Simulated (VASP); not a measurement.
# Re3Bi (Pm-3m) in VASP: a series of runs

The runs below take Re3Bi through single point, with PBE.

Program: VASP 6.6.1. These are calculated values, not measurements. Logs are shortened: lines on timing, memory, paths and dates and some standing lists are left out, and cuts for length are marked.

**1. The cell of the first run**

It takes space group Pm-3m (No. 221, cubic). The conventional cell has a = 5.037 Å, b = 5.037 Å, c = 5.037 Å, α = 90.00°, β = 90.00°, γ = 90.00°. Re (site symmetry 4/mmm) has 2 Bi at 2.52 Å within 3.3 Å. Bi (site symmetry m-3m) has 6 Re at 2.52 Å within 3.3 Å.

**2. Single point, PBE**

File INCAR:

```
SYSTEM = Re3Bi
ALGO = Normal
EDIFF = 1E-6
ENCUT = 600
GGA = PE
GGA_COMPAT = .False.
ISIF = 2
ISMEAR = 0
LASPH = .True.
LCHARG = .False.
LREAL = .False.
LWAVE = .False.
NBANDS = 26
NELM = 120
PREC = Accurate
SIGMA = 0.1
```

File KPOINTS:

```
k-points
0
Gamma
  4 4 4
  0 0 0
```

File POSCAR:

```
Re3Bi
1.0
    5.0366548832      0.0000000000      0.0000000000
    0.0000000000      5.0366548832      0.0000000000
    0.0000000000      0.0000000000      5.0366548832
Re Bi
3 1
Direct
    0.5000000000      0.0000000000      0.0000000000
    0.0000000000      0.5000000000      0.0000000000
    0.0000000000      0.0000000000      0.5000000000
    0.0000000000      0.0000000000      0.0000000000
```

Potentials or basis: VASP PAW PBE potentials, release 64 (Re, Bi_d).

On the command line:

```sh
cat potpaw_PBE.64/Re/POTCAR potpaw_PBE.64/Bi_d/POTCAR > POTCAR
mpirun -np 1 vasp_std > vasp.out
```

OUTCAR:

```text
SYSTEM = Re3Bi
   EDIFF = 1E-6
   ENCUT = 600
   GGA = PE
   ISIF = 2
   ISMEAR = 0
   LASPH = .True.
   LREAL = .False.
   NELM = 120
   PREC = Accurate

 ion  position               nearest neighbor table
   1  0.500  0.000  0.000-   4 2.52   4 2.52
   2  0.000  0.500  0.000-   4 2.52   4 2.52
   3  0.000  0.000  0.500-   4 2.52   4 2.52
   4  0.000  0.000  0.000-   1 2.52   2 2.52   3 2.52   3 2.52   2 2.52   1 2.52

  LATTYP: Found a simple cubic cell.
 ALAT       =     5.0366548832

  Lattice vectors:

 A1 = (   5.0366548832,   0.0000000000,   0.0000000000)
 A2 = (   0.0000000000,   5.0366548832,   0.0000000000)
 A3 = (   0.0000000000,   0.0000000000,   5.0366548832)

Analysis of symmetry for initial positions (statically):
=====================================================================
 Subroutine PRICEL returns:
 Original cell was already a primitive cell.

 Routine SETGRP: Setting up the symmetry group for a
 simple cubic supercell.

 Subroutine GETGRP returns: Found 48 space group operations
 (whereof 48 operations were pure point group operations)
 out of a pool of 48 trial point group operations.

The static configuration has the point symmetry O_h .

Analysis of symmetry for dynamics (positions and initial velocities):
=====================================================================
 Subroutine PRICEL returns:
 Original cell was already a primitive cell.

 Routine SETGRP: Setting up the symmetry group for a
 simple cubic supercell.

 Subroutine GETGRP returns: Found 48 space group operations
 (whereof 48 operations were pure point group operations)
 out of a pool of 48 trial point group operations.

The dynamic configuration has the point symmetry O_h .

 Subroutine INISYM returns: Found 48 space group operations
 (whereof 48 operations are pure point group operations),
 and found     1 'primitive' translations

----------------------------------------------------------------------------------------

                                     Primitive cell

  volume of cell :     127.7693

  direct lattice vectors                    reciprocal lattice vectors
     5.036654883  0.000000000  0.000000000     0.198544475  0.000000000  0.000000000
     0.000000000  5.036654883  0.000000000     0.000000000  0.198544475  0.000000000
     0.000000000  0.000000000  5.036654883     0.000000000  0.000000000  0.198544475

  length of vectors
     5.036654883  5.036654883  5.036654883     0.198544475  0.198544475  0.198544475

  position of ions in fractional coordinates (direct lattice)
     0.500000000  0.000000000  0.000000000
     0.000000000  0.500000000  0.000000000
     0.000000000  0.000000000  0.500000000
     0.000000000  0.000000000  0.000000000

  ion indices of the primitive-cell ions
   primitive index   ion index
                 1           1
                 2           2
                 3           3
                 4           4

----------------------------------------------------------------------------------------

 KPOINTS: k-points

Automatic generation of k-mesh.
 Grid dimensions read from file:
 generate k-points for:    4    4    4

 Generating k-lattice:

  Cartesian coordinates                     Fractional coordinates (reciprocal lattice)
     0.049636119  0.000000000  0.000000000     0.250000000  0.000000000  0.000000000
     0.000000000  0.049636119  0.000000000     0.000000000  0.250000000  0.000000000
     0.000000000  0.000000000  0.049636119     0.000000000  0.000000000  0.250000000

  Length of vectors
     0.049636119  0.049636119  0.049636119

  Shift w.r.t. Gamma in fractional coordinates (k-lattice)
     0.000000000  0.000000000  0.000000000

 Subroutine IBZKPT returns following result:
 ===========================================

 Found     10 irreducible k-points:

 Following reciprocal coordinates:
            Coordinates               Weight
  0.000000  0.000000  0.000000      1.000000
  0.250000  0.000000  0.000000      6.000000
  0.500000  0.000000  0.000000      3.000000
  0.250000  0.250000  0.000000     12.000000
  0.500000  0.250000  0.000000     12.000000
  0.500000  0.500000  0.000000      3.000000
  0.250000  0.250000  0.250000      8.000000
  0.500000  0.250000  0.250000     12.000000
  0.500000  0.500000  0.250000      6.000000
  0.500000  0.500000  0.500000      1.000000
   k-points           NKPTS =     10   k-points in BZ     NKDIM =     10   number of bands    NBANDS=     26
   number of dos      NEDOS =    301   number of ions     NIONS =      4
   total plane-waves  NPLWV =  64000
   dimension x,y,z NGX =    40 NGY =   40 NGZ =   40
   dimension x,y,z NGXF=    80 NGYF=   80 NGZF=   80
   ions per type =               3   1
   NGX,Y,Z   is equivalent  to a cutoff of  13.20, 13.20, 13.20 a.u.
   NGXF,Y,Z  is equivalent  to a cutoff of  26.41, 26.41, 26.41 a.u.
 SYSTEM =  Re3Bi
   PREC   = accura    normal or accurate (medium, high low for compatibility)
   ISTART =      0    job   : 0-new  1-cont  2-samecut
   ICHARG =      2    charge: 1-file 2-atom 10-const
   ISPIN  =      1    spin polarized calculation?
   LNONCOLLINEAR =      F non collinear calculations
   LSORBIT =      F    spin-orbit coupling
   LASPH  =      T    aspherical Exc in radial PAW
   ENCUT  =  600.0 eV  44.10 Ry    6.64 a.u.  10.06 10.06 10.06*2*pi/ulx,y,z
   NELM   =    120;   NELMIN=  2; NELMDL= -5     # of ELM steps
   EDIFF  = 0.1E-05   stopping-criterion for ELM
   LREAL  =      F    real-space projection
   EDIFFG = 0.1E-04   stopping-criterion for IOM
   NSW    =      0    number of steps for IOM
   IBRION =     -1    ionic relax: 0-MD 1-quasi-New 2-CG
   NFREE  =      0    steps in history (QN), initial steepest desc. (CG)
   ISIF   =      2    stress and relaxation
   ISYM   =      2    0-nonsym 1-usesym 2-fastsym
   POTIM  = 0.5000    time-step for ionic-motion
   TEBEG  =    0.0;   TEEND  =   0.0 temperature during run
   PSTRESS=    0.0 pullay stress
   NELECT =      36.0000    total number of electrons
   NUPDOWN=      -1.0000    fix difference up-down
   EMIN   =  10.00;   EMAX   =-10.00  energy-range for DOS
   EFERMI =   0.00;   METHOD = LEGACY
   ISMEAR =     0;   SIGMA  =   0.10  broadening in eV -4-tet -1-fermi 0-gaus
   EFERMI_NEDOS =   21; number of points for ismear=-14 and -15
   IALGO  =     38    algorithm
   IMIX   =      4    mixing-type and parameters
     AMIX     =   0.40;   BMIX     =  1.00
     AMIX_MAG =   1.60;   BMIX_MAG =  1.00
  volume/ion in A,a.u.               =      31.94       215.56
  Fermi-wavevector in a.u.,A,eV,Ry     =   1.073248  2.028145 15.672028  1.151862
  Thomas-Fermi vector in A             =   2.209042
   LORBIT       =      0    0 simple, 1 ext, 2 COOP (PROOUT), +10 PAW based schemes
   GGA     = PE    functional components
   LHFCALC =     F    Hartree Fock is set to
   AEXX    =    0.0000 exact exchange contribution
   IVDW    =     0    specifies the selected vdW correction
   LEPSILON=     F    determine dielectric tensor
   LRPA    =     F    only Hartree local field effects (RPA)
 non-spin polarized calculation
 Gauss-broadening in eV      SIGMA  =   0.10
  energy-cutoff  :      600.00
  volume of cell :      127.77
 maximum number of plane-waves:      4337
   NGX = 21   NGY = 21   NGZ = 21

 number of electron      36.0000007 magnetization

 Free energy of the ion-electron system (eV)
  ---------------------------------------------------
  ext. energy  EPLUGINS =         0.00000000
  ---------------------------------------------------
  free energy    TOTEN  =       -23.29589684 eV

  energy without entropy =      -23.26110462  energy(sigma->0) =      -23.27850073

 E-fermi :   2.2898     XC(G=0):  -9.2756

 val. band max:        2.2246230296   @ k =   0.5000   0.5000   0.0000
 cond. band min:       2.2923014342   @ k =   0.2500   0.0000   0.0000
 fundamental gap:      0.0676784047
 Fermi energy:         2.2898217502

 k-point     1 :       0.0000    0.0000    0.0000
  band No.  band energies     occupation
      1     -20.7831      2.00000
      2     -20.7831      2.00000
      3     -20.4651      2.00000
      4     -20.4651      2.00000
      5     -20.4651      2.00000
      6     -10.8738      2.00000
[... 18 lines left out ...]
     25       5.4037      0.00000
     26       5.4038      0.00000

 k-point     2 :       0.2500    0.0000    0.0000
  band No.  band energies     occupation
      1     -20.7830      2.00000
      2     -20.7207      2.00000
      3     -20.4650      2.00000
      4     -20.4587      2.00000
      5     -20.4587      2.00000
      6     -10.6106      2.00000
[... 18 lines left out ...]
     25       5.2197      0.00000
     26       6.3283      0.00000

 k-point     3 :       0.5000    0.0000    0.0000
  band No.  band energies     occupation
      1     -20.7829      2.00000
      2     -20.6580      2.00000
      3     -20.4649      2.00000
      4     -20.4522      2.00000
      5     -20.4522      2.00000
      6     -10.2910      2.00000
[... 18 lines left out ...]
     25       5.0697      0.00000
     26       6.4217      0.00000

 k-point     4 :       0.2500    0.2500    0.0000
  band No.  band energies     occupation
      1     -20.7522      2.00000
      2     -20.6883      2.00000
      3     -20.4586      2.00000
      4     -20.4586      2.00000
      5     -20.4523      2.00000
      6     -10.3386      2.00000
[... 18 lines left out ...]
     25       5.3439      0.00000
     26       6.5991      0.00000

 k-point     5 :       0.5000    0.2500    0.0000
  band No.  band energies     occupation
      1     -20.7439      2.00000
      2     -20.6329      2.00000
      3     -20.4585      2.00000
      4     -20.4521      2.00000
      5     -20.4459      2.00000
      6     -10.0045      2.00000
[... 18 lines left out ...]
     25       5.1727      0.00000
     26       5.9229      0.00000

 k-point     6 :       0.5000    0.5000    0.0000
  band No.  band energies     occupation
      1     -20.7219      2.00000
      2     -20.5903      2.00000
      3     -20.4521      2.00000
      4     -20.4521      2.00000
      5     -20.4395      2.00000
      6      -9.6464      2.00000
[... 18 lines left out ...]
     25       4.8833      0.00000
     26       5.4247      0.00000

 k-point     7 :       0.2500    0.2500    0.2500
  band No.  band energies     occupation
      1     -20.6882      2.00000
      2     -20.6882      2.00000
      3     -20.4522      2.00000
      4     -20.4522      2.00000
      5     -20.4522      2.00000
      6     -10.0569      2.00000
[... 18 lines left out ...]
     25       6.4545      0.00000
     26       6.7383      0.00000

 k-point     8 :       0.5000    0.2500    0.2500
  band No.  band energies     occupation
      1     -20.6881      2.00000
      2     -20.6238      2.00000
      3     -20.4521      2.00000
      4     -20.4458      2.00000
      5     -20.4458      2.00000
      6      -9.7064      2.00000
[... 18 lines left out ...]
     25       5.8213      0.00000
     26       6.4074      0.00000

 k-point     9 :       0.5000    0.5000    0.2500
  band No.  band energies     occupation
      1     -20.6563      2.00000
      2     -20.5902      2.00000
      3     -20.4457      2.00000
      4     -20.4457      2.00000
      5     -20.4394      2.00000
      6      -9.3278      2.00000
[... 18 lines left out ...]
     25       3.9738      0.00000
     26       6.1571      0.00000

 k-point    10 :       0.5000    0.5000    0.5000
  band No.  band energies     occupation
      1     -20.5901      2.00000
      2     -20.5901      2.00000
      3     -20.4393      2.00000
      4     -20.4393      2.00000
      5     -20.4393      2.00000
      6      -8.9123      2.00000
[... 18 lines left out ...]
     25       4.0093      0.00000
     26       4.0093      0.00000

------------------------ aborting loop because EDIFF is reached ----------------------------------------

  FORCE on cell =-STRESS in cart. coord.  units (eV):
  Direction    XX          YY          ZZ          XY          YZ          ZX
  --------------------------------------------------------------------------------------
  -------------------------------------------------------------------------------------
  Total        0.1833531      0.1833531      0.1833531      0.0000000      0.0000000     -0.0000000
  in kB        2.2991763      2.2991763      2.2991763      0.0000000      0.0000000     -0.0000000
  external PRESSURE =       2.2991763 kB  Pullay stress =       0.0000000 kB

 VOLUME and BASIS-vectors are now :
 -----------------------------------------------------------------------------
  energy-cutoff  :      600.00
  volume of cell :      127.77
      direct lattice vectors                 reciprocal lattice vectors
     5.036654883  0.000000000  0.000000000     0.198544475  0.000000000  0.000000000
     0.000000000  5.036654883  0.000000000     0.000000000  0.198544475  0.000000000
     0.000000000  0.000000000  5.036654883     0.000000000  0.000000000  0.198544475

 POSITION                                       TOTAL-FORCE (eV/Angst)
 -----------------------------------------------------------------------------------
      2.51833      0.00000      0.00000         0.000000      0.000000      0.000000
      0.00000      2.51833      0.00000         0.000000      0.000000      0.000000
      0.00000      0.00000      2.51833         0.000000      0.000000      0.000000
      0.00000      0.00000      0.00000         0.000000      0.000000      0.000000
 -----------------------------------------------------------------------------------
    total drift:                               -0.000000     -0.000000     -0.000000

  FREE ENERGIE OF THE ION-ELECTRON SYSTEM (eV)
  ---------------------------------------------------
  free  energy   TOTEN  =       -23.2958968394 eV

  energy  without entropy=      -23.2611046197  energy(sigma->0) =      -23.27850073
```

Run time: 39 s. Hardware: 1 thread of Intel Xeon 8481C, shared host; peak memory 0.25 GiB.

Results:

| Property | Result |
| --- | --- |
| Free energy | -23.2959 eV |
| Pressure | 0.2 GPa |
| Band gap on the k mesh | zero (bands 18 and 19 overlap by 0.69 eV) |

Caveat: spin-orbit coupling is left out, which moves the levels of the heavy elements.

[end of part 1 of 2]

The gap in the log of VASP goes by the Fermi energy; the results here count the filled bands.